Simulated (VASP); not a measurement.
# CdTe (pbe) (Imm2) in VASP: a series of runs

Runs on CdTe (pbe). Level: PBE. Tasks: single point.

Program: VASP 6.6.1. These are calculated values, not measurements. Logs are shortened: lines on timing, memory, paths and dates and some standing lists are left out, and cuts for length are marked.

### Step 1. The cell of the first run

It takes space group Imm2 (No. 44, orthorhombic). The conventional cell has a = 4.672 Å, b = 4.727 Å, c = 6.583 Å, α = 90.00°, β = 90.00°, γ = 90.00°. Cd (site symmetry mm2) has 4 Te at 2.87 Å within 3.8 Å. Te (site symmetry mm2) has 4 Cd at 2.87 Å within 3.8 Å.

### Step 2. Single point, PBE (strained cell)

INCAR reads:

```
SYSTEM = CdTe
PREC     = Accurate       ! precision mode
ENCUT    = 500            ! plane-wave cutoff, eV
EDIFF    = 1E-6           ! SCF threshold, eV
ISMEAR   = 0              ! smearing method
SIGMA    = 0.02           ! smearing width, eV
LREAL    = .False.        ! projectors in reciprocal space
LASPH    = .True.         ! aspherical terms in the spheres
NELM     = 120            ! most SCF steps
ALGO     = Normal         ! electronic algorithm
ISIF     = 2              ! what is computed and relaxed
LWAVE    = .False.        ! write WAVECAR
LCHARG   = .False.        ! write CHGCAR
GGA      = PE             ! functional
NBANDS   = 16             ! bands
GGA_COMPAT= .False.
```

KPOINTS reads:

```
regular mesh
0
Gamma
  8 8 8
  0 0 0
```

POSCAR reads:

```
CdTe
1.0
    0.0193881388      3.3232999889      3.2916090996
    3.3232999889      0.0193881388      3.2916090996
    3.3426881278      3.3426881278      0.0000000001
Cd Te
1 1
Direct
    0.0010619358      0.0010619358     -0.0010619358
    0.2489380642      0.2489380642      0.2510619358
```

Potentials or basis: VASP PAW PBE potentials, release 64 (Cd, Te).

Run with:

```sh
cat potpaw_PBE.64/Cd/POTCAR potpaw_PBE.64/Te/POTCAR > POTCAR
mpirun -np 1 vasp_std > vasp.out
```

OUTCAR:

```text
SYSTEM = CdTe
   PREC = Accurate
   ENCUT = 500
   EDIFF = 1E-6
   ISMEAR = 0
   LREAL = .False.
   LASPH = .True.
   NELM = 120
   ISIF = 2
   GGA = PE

 ion  position               nearest neighbor table
   1  0.001  0.001  0.999-   2 2.87   2 2.87   2 2.87   2 2.87
   2  0.249  0.249  0.251-   1 2.87   1 2.87   1 2.87   1 2.87

  LATTYP: Found a body centered orthorhombic cell.
 ALAT       =     4.6724369473
 B/A-ratio  =     1.0117364747
 C/A-ratio  =     1.4089474665

  Lattice vectors:

 A1 = (   3.3232999890,   0.0193881389,  -3.2916090995)
 A2 = (  -3.3232999889,  -0.0193881388,  -3.2916090996)
 A3 = (   0.0193881388,   3.3232999889,   3.2916090996)

Analysis of symmetry for initial positions (statically):
=====================================================================
 Subroutine PRICEL returns:
 Original cell was already a primitive cell.

 Routine SETGRP: Setting up the symmetry group for a
 body centered orthorhombic supercell.

 Subroutine GETGRP returns: Found  4 space group operations
 (whereof  4 operations were pure point group operations)
 out of a pool of  8 trial point group operations.

The static configuration has the point symmetry C_2v.

Analysis of symmetry for dynamics (positions and initial velocities):
=====================================================================
 Subroutine PRICEL returns:
 Original cell was already a primitive cell.

 Routine SETGRP: Setting up the symmetry group for a
 body centered orthorhombic supercell.

 Subroutine GETGRP returns: Found  4 space group operations
 (whereof  4 operations were pure point group operations)
 out of a pool of  8 trial point group operations.

The dynamic configuration has the point symmetry C_2v.

 Subroutine INISYM returns: Found  4 space group operations
 (whereof  4 operations are pure point group operations),
 and found     1 'primitive' translations

----------------------------------------------------------------------------------------

                                     Primitive cell

  volume of cell :      72.7047

  direct lattice vectors                    reciprocal lattice vectors
     0.019388139  3.323299989  3.291609100    -0.151335757  0.151335757  0.151901391
     3.323299989  0.019388139  3.291609100     0.151335757 -0.151335757  0.151901391
     3.342688128  3.342688128  0.000000000     0.149580212  0.149580212 -0.151901391

  length of vectors
     4.677540933  4.677540933  4.727274885     0.262448195  0.262448195  0.260427557

  position of ions in fractional coordinates (direct lattice)
     0.001061936  0.001061936  0.998938064
     0.248938064  0.248938064  0.251061936

  ion indices of the primitive-cell ions
   primitive index   ion index
                 1           1
                 2           2

----------------------------------------------------------------------------------------

 KPOINTS: regular mesh

Automatic generation of k-mesh.
 Grid dimensions read from file:
 generate k-points for:    8    8    8

 Generating k-lattice:

  Cartesian coordinates                     Fractional coordinates (reciprocal lattice)
    -0.018916970  0.018916970  0.018987674     0.125000000 -0.000000000 -0.000000000
     0.018916970 -0.018916970  0.018987674    -0.000000000  0.125000000 -0.000000000
     0.018697527  0.018697527 -0.018987674     0.000000000  0.000000000  0.125000000

  Length of vectors
     0.032806024  0.032806024  0.032553445

  Shift w.r.t. Gamma in fractional coordinates (k-lattice)
     0.000000000  0.000000000  0.000000000

 Subroutine IBZKPT returns following result:
 ===========================================

 Found     95 irreducible k-points:

 Following reciprocal coordinates:
            Coordinates               Weight
  0.000000  0.000000  0.000000      1.000000
  0.125000  0.000000 -0.000000      4.000000
  0.250000  0.000000 -0.000000      4.000000
  0.375000  0.000000 -0.000000      4.000000
  0.500000  0.000000 -0.000000      2.000000
  0.125000  0.125000 -0.000000      2.000000
[... 16 lines left out ...]
  0.125000 -0.000000  0.125000      4.000000
  0.250000  0.000000  0.125000      8.000000
 [... further k-points ...]
   k-points           NKPTS =     95   k-points in BZ     NKDIM =     95   number of bands    NBANDS=     16
   number of dos      NEDOS =    301   number of ions     NIONS =      2
   total plane-waves  NPLWV =  46656
   dimension x,y,z NGX =    36 NGY =   36 NGZ =   36
   dimension x,y,z NGXF=    72 NGYF=   72 NGZF=   72
   ions per type =               1   1
   NGX,Y,Z   is equivalent  to a cutoff of  12.79, 12.79, 12.66 a.u.
   NGXF,Y,Z  is equivalent  to a cutoff of  25.59, 25.59, 25.32 a.u.
 SYSTEM =  CdTe
   PREC   = accura    normal or accurate (medium, high low for compatibility)
   ISTART =      0    job   : 0-new  1-cont  2-samecut
   ICHARG =      2    charge: 1-file 2-atom 10-const
   ISPIN  =      1    spin polarized calculation?
   LNONCOLLINEAR =      F non collinear calculations
   LSORBIT =      F    spin-orbit coupling
   LASPH  =      T    aspherical Exc in radial PAW
   ENCUT  =  500.0 eV  36.75 Ry    6.06 a.u.   8.53  8.53  8.62*2*pi/ulx,y,z
   NELM   =    120;   NELMIN=  2; NELMDL= -5     # of ELM steps
   EDIFF  = 0.1E-05   stopping-criterion for ELM
   LREAL  =      F    real-space projection
   EDIFFG = 0.1E-04   stopping-criterion for IOM
   NSW    =      0    number of steps for IOM
   IBRION =     -1    ionic relax: 0-MD 1-quasi-New 2-CG
   NFREE  =      0    steps in history (QN), initial steepest desc. (CG)
   ISIF   =      2    stress and relaxation
   ISYM   =      2    0-nonsym 1-usesym 2-fastsym
   POTIM  = 0.5000    time-step for ionic-motion
   TEBEG  =    0.0;   TEEND  =   0.0 temperature during run
   PSTRESS=    0.0 pullay stress
   NELECT =      18.0000    total number of electrons
   NUPDOWN=      -1.0000    fix difference up-down
   EMIN   =  10.00;   EMAX   =-10.00  energy-range for DOS
   EFERMI =   0.00;   METHOD = LEGACY
   ISMEAR =     0;   SIGMA  =   0.02  broadening in eV -4-tet -1-fermi 0-gaus
   EFERMI_NEDOS =   21; number of points for ismear=-14 and -15
   IALGO  =     38    algorithm
   IMIX   =      4    mixing-type and parameters
     AMIX     =   0.40;   BMIX     =  1.00
     AMIX_MAG =   1.60;   BMIX_MAG =  1.00
  volume/ion in A,a.u.               =      36.35       245.32
  Fermi-wavevector in a.u.,A,eV,Ry     =   1.027965  1.942571 14.377428  1.056711
  Thomas-Fermi vector in A             =   2.161937
   LORBIT       =      0    0 simple, 1 ext, 2 COOP (PROOUT), +10 PAW based schemes
   GGA     = PE    functional components
   LHFCALC =     F    Hartree Fock is set to
   AEXX    =    0.0000 exact exchange contribution
   IVDW    =     0    specifies the selected vdW correction
   LEPSILON=     F    determine dielectric tensor
   LRPA    =     F    only Hartree local field effects (RPA)
 non-spin polarized calculation
 Gauss-broadening in eV      SIGMA  =   0.02
  energy-cutoff  :      500.00
  volume of cell :       72.70
 maximum number of plane-waves:      1873
 NGX is ok and might be reduce to    36
   NGX = 17   NGY = 17   NGZ = 17

 number of electron      18.0000005 magnetization

 Free energy of the ion-electron system (eV)
  ---------------------------------------------------
  ext. energy  EPLUGINS =         0.00000000
  ---------------------------------------------------
  free energy    TOTEN  =        -4.81131180 eV

  energy without entropy =       -4.81131180  energy(sigma->0) =       -4.81131180

 E-fermi :   1.8836     XC(G=0):  -8.2954

 val. band max:        1.7875011060   @ k =   0.0000   0.0000   0.0000
 cond. band min:       2.3428582181   @ k =   0.0000   0.0000   0.0000
 fundamental gap:      0.5553571122
 Fermi energy:         1.8836105192

 k-point     1 :       0.0000    0.0000    0.0000
  band No.  band energies     occupation
      1      -9.0473      2.00000
      2      -6.3111      2.00000
      3      -6.3106      2.00000
      4      -6.3087      2.00000
      5      -6.0960      2.00000
      6      -6.0953      2.00000
[... 8 lines left out ...]
     15      10.9491      0.00000
     16      11.0711      0.00000

 k-point     2 :       0.1250    0.0000   -0.0000
  band No.  band energies     occupation
      1      -8.9970      2.00000
      2      -6.3019      2.00000
      3      -6.3003      2.00000
      4      -6.2674      2.00000
      5      -6.0966      2.00000
      6      -6.0960      2.00000
[... 8 lines left out ...]
     15      10.3026      0.00000
     16      10.4170      0.00000

 k-point     3 :       0.2500    0.0000   -0.0000
  band No.  band energies     occupation
      1      -8.8756      2.00000
      2      -6.2813      2.00000
      3      -6.2799      2.00000
      4      -6.1299      2.00000
      5      -6.0959      2.00000
      6      -6.0954      2.00000
[... 8 lines left out ...]
     15      10.1089      0.00000
     16      10.2176      0.00000

 k-point     4 :       0.3750    0.0000   -0.0000
  band No.  band energies     occupation
      1      -8.7559      2.00000
      2      -6.2642      2.00000
      3      -6.2630      2.00000
      4      -6.0911      2.00000
      5      -6.0911      2.00000
      6      -5.9150      2.00000
[... 8 lines left out ...]
     15      10.8722      0.00000
     16      10.9567      0.00000
[... 324 lines left out ...]
 k-point    22 :      -0.0000   -0.0000    0.1250
  band No.  band energies     occupation
      1      -8.9979      2.00000
      2      -6.3017      2.00000
      3      -6.3006      2.00000
      4      -6.2682      2.00000
      5      -6.0964      2.00000
      6      -6.0961      2.00000
[... 8 lines left out ...]
     15      10.3569      0.00000
     16      10.4126      0.00000

 k-point    23 :       0.1250   -0.0000    0.1250
  band No.  band energies     occupation
      1      -8.9812      2.00000
      2      -6.2931      2.00000
      3      -6.2908      2.00000
      4      -6.2665      2.00000
      5      -6.1009      2.00000
      6      -6.0918      2.00000
[... 8 lines left out ...]
     15      10.1858      0.00000
     16      11.1716      0.00000

 k-point    24 :       0.2500    0.0000    0.1250
  band No.  band energies     occupation
      1      -8.8838      2.00000
      2      -6.2772      2.00000
      3      -6.2704      2.00000
      4      -6.1701      2.00000
      5      -6.0967      2.00000
      6      -6.0885      2.00000
[... 8 lines left out ...]
     15      10.9549      0.00000
     16      11.0184      0.00000

 [... further k-points ...]
[... 5 lines left out ...]
  --------------------------------------------------------------------------------------
  -------------------------------------------------------------------------------------
  Total       -0.0244711     -0.0244711      0.0454878     -0.0993775     -0.0000000     -0.0000000
  in kB       -0.5392641     -0.5392641      1.0024043     -2.1899596     -0.0000000     -0.0000000
  external PRESSURE =      -0.0253747 kB  Pullay stress =       0.0000000 kB

 VOLUME and BASIS-vectors are now :
 -----------------------------------------------------------------------------
  energy-cutoff  :      500.00
  volume of cell :       72.70
      direct lattice vectors                 reciprocal lattice vectors
     0.019388139  3.323299989  3.291609100    -0.151335757  0.151335757  0.151901391
     3.323299989  0.019388139  3.291609100     0.151335757 -0.151335757  0.151901391
     3.342688128  3.342688128  0.000000000     0.149580212  0.149580212 -0.151901391

 POSITION                                       TOTAL-FORCE (eV/Angst)
 -----------------------------------------------------------------------------------
      3.34269      3.34269      0.00699        -0.000000     -0.000000      0.001011
      1.67134      1.67134      1.63881         0.000000      0.000000     -0.001011
 -----------------------------------------------------------------------------------
    total drift:                               -0.000000     -0.000000     -0.000004

  FREE ENERGIE OF THE ION-ELECTRON SYSTEM (eV)
  ---------------------------------------------------
  free  energy   TOTEN  =        -4.8113118047 eV

  energy  without entropy=       -4.8113118047  energy(sigma->0) =       -4.81131180
```

Wall time 2.2 min (1 thread of Intel Xeon 8259CL, shared host); peak memory 0.27 GiB.

Results:

* Free energy: -4.8113 eV
* Pressure: 0.0 GPa
* Band gap on the k mesh: 0.56 eV, direct

Levels at points of the mesh, in eV from the valence-band top:
```
           k point  band 6  band 7  band 8  band 9  band 10  band 11  band 12  band 13
(0.00, 0.00, 0.00)   -7.88   -0.05    0.00    0.00     0.56     4.58     4.62     4.67
(0.50, 0.00, 0.00)   -7.58   -4.07   -0.75   -0.68     1.70     5.14     5.20     6.98
(0.50, 0.50, 0.00)   -7.45   -3.99   -1.74   -1.65     2.57     2.75     8.52     8.77
(0.00, 0.00, 0.50)   -7.59   -4.09   -0.69   -0.68     1.77     5.19     5.23     6.99
(0.50, 0.00, 0.50)   -7.47   -4.03   -1.66   -1.65     2.67     2.74     8.43     8.77
```

Caveat: the cell differs from its parent crystal (strained cell); spin-orbit coupling is left out, which moves the levels of the heavy elements.

### Step 3. Single point, PBE (strained cell)

INCAR reads:

```
SYSTEM = CdTe
PREC = Accurate ; ENCUT = 500
EDIFF = 1E-6 ; ISMEAR = 0
SIGMA = 0.02 ; LREAL = .False.
LASPH = .True. ; NELM = 120
ALGO = Normal ; ISIF = 2
LWAVE = .False. ; LCHARG = .False.
GGA = PE ; NBANDS = 16
GGA_COMPAT = .False.
```

KPOINTS reads:

```
Automatic mesh
0
Gamma
  8 8 8
  0 0 0
```

POSCAR reads:

```
CdTe
1.0
    0.0184774028      3.3242107250      3.2902493692
    3.3242107250      0.0184774028      3.2902493692
    3.3426881278      3.3426881278      0.0000000000
Cd Te
1 1
Direct
    0.0010619358      0.0010619358     -0.0010619358
    0.2489380642      0.2489380642      0.2510619358
```

Potentials or basis: VASP PAW PBE potentials, release 64 (Cd, Te).

Run with:

```sh
cat potpaw_PBE.64/Cd/POTCAR potpaw_PBE.64/Te/POTCAR > POTCAR
mpirun -np 1 vasp_std > vasp.out
```

Run time: 2.5 min. Hardware: 1 thread of Intel Xeon 8259CL, shared host; peak memory 0.28 GiB.

It converged, with:

| Property | Result |
| --- | --- |
| Free energy | -4.8113 eV |
| Pressure | 0.0 GPa |
| Band gap on the k mesh | 0.55 eV, direct |

Stress tensor (GPa, compression positive):
```
-0.06 -0.20  0.00
-0.20 -0.06  0.00
 0.00  0.00  0.10
```

Levels at points of the mesh, in eV from the valence-band top:
```csv
k point,band 5,band 6,band 7,band 8,band 9,band 10,band 11,band 12,band 13,band 14
"(0.00, 0.00, 0.00)",-7.88,-7.88,-0.05,0.00,0.00,0.55,4.58,4.62,4.67,7.35
"(0.50, 0.00, 0.00)",-7.88,-7.58,-4.07,-0.75,-0.68,1.70,5.14,5.20,6.98,8.42
"(0.50, 0.50, 0.00)",-7.86,-7.46,-3.99,-1.74,-1.65,2.56,2.74,8.52,8.76,8.79
"(0.00, 0.00, 0.50)",-7.88,-7.59,-4.09,-0.69,-0.68,1.77,5.19,5.23,6.98,8.39
"(0.50, 0.00, 0.50)",-7.86,-7.47,-4.03,-1.66,-1.65,2.67,2.74,8.43,8.77,8.80
```

Caveat: the cell differs from its parent crystal (strained cell); spin-orbit coupling is left out, which moves the levels of the heavy elements.

### Step 4. Single point, PBE (strained cell)

INCAR reads:

```
SYSTEM = CdTe
PREC = Accurate
ENCUT = 500
EDIFF = 1E-6
ISMEAR = 0
SIGMA = 0.02
LREAL = .False.
LASPH = .True.
NELM = 120
ALGO = Normal
ISIF = 2
LWAVE = .False.
LCHARG = .False.
GGA = PE
NBANDS = 16
GGA_COMPAT = .False.
```

KPOINTS reads:

```
regular mesh
0
Gamma
  8 8 8
  0 0 0
```

POSCAR reads:

```
CdTe
1.0
    0.0170840116      3.3256041161      3.2876809437
    3.3256041161      0.0170840116      3.2876809437
    3.3426881278      3.3426881278      0.0000000001
Cd Te
1 1
Direct
    0.0009210265      0.0009210265     -0.0009210265
    0.2490789735      0.2490789735      0.2509210265
```

Run with:

```sh
cat potpaw_PBE.64/Cd/POTCAR potpaw_PBE.64/Te/POTCAR > POTCAR
mpirun -np 1 vasp_std > vasp.out
```

Run time: 2.5 min. Hardware: 1 thread of Intel Xeon 8259CL, shared host; peak memory 0.27 GiB.

Results (log left out):

* Free energy: -4.8113 eV
* Pressure: 0.0 GPa
* Band gap on the k mesh: 0.55 eV, direct

Stress tensor (GPa, compression positive):
```
-0.07 -0.19  0.00
-0.19 -0.07  0.00
 0.00  0.00  0.11
```

Levels at points of the mesh, in eV from the valence-band top:
```tsv
k point	band 6	band 7	band 8	band 9	band 10	band 11	band 12	band 13
(0.00, 0.00, 0.00)	-7.89	-0.06	-0.01	0.00	0.55	4.58	4.62	4.66
(0.50, 0.00, 0.00)	-7.58	-4.07	-0.76	-0.68	1.70	5.13	5.21	6.98
(0.50, 0.50, 0.00)	-7.46	-3.98	-1.74	-1.66	2.56	2.73	8.52	8.76
(0.00, 0.00, 0.50)	-7.59	-4.09	-0.70	-0.68	1.76	5.18	5.23	6.98
(0.50, 0.00, 0.50)	-7.47	-4.03	-1.66	-1.65	2.68	2.74	8.42	8.76
```

Caveat: the cell differs from its parent crystal (strained cell); spin-orbit coupling is left out, which moves the levels of the heavy elements.

### Step 5. The runs side by side

| cell | gap on the mesh (eV) | pressure (GPa) |
| --- | --- | --- |
| a = 4.678, b = 4.678, c = 4.727 Å, angles 59.6, 59.6, 59.9°, 2 atoms | 0.56 | 0.0 |
| a = 4.677, b = 4.677, c = 4.727 Å, angles 59.6, 59.6, 60.0°, 2 atoms | 0.55 | 0.0 |
| a = 4.676, b = 4.676, c = 4.727 Å, angles 59.6, 59.6, 60.0°, 2 atoms | 0.55 | 0.0 |

Alike in all rows: task single point; level PBE; potentials or basis VASP PAW PBE potentials, release 64 (Cd, Te); no spin polarisation; k mesh 8 × 8 × 8; cutoff (eV) 500; smearing gaussian 0.02 eV.

Caveats: spin-orbit coupling is left out, which moves the levels of the heavy elements.

Total energies depend on the potentials used, so only differences within one code and one set of settings carry meaning.
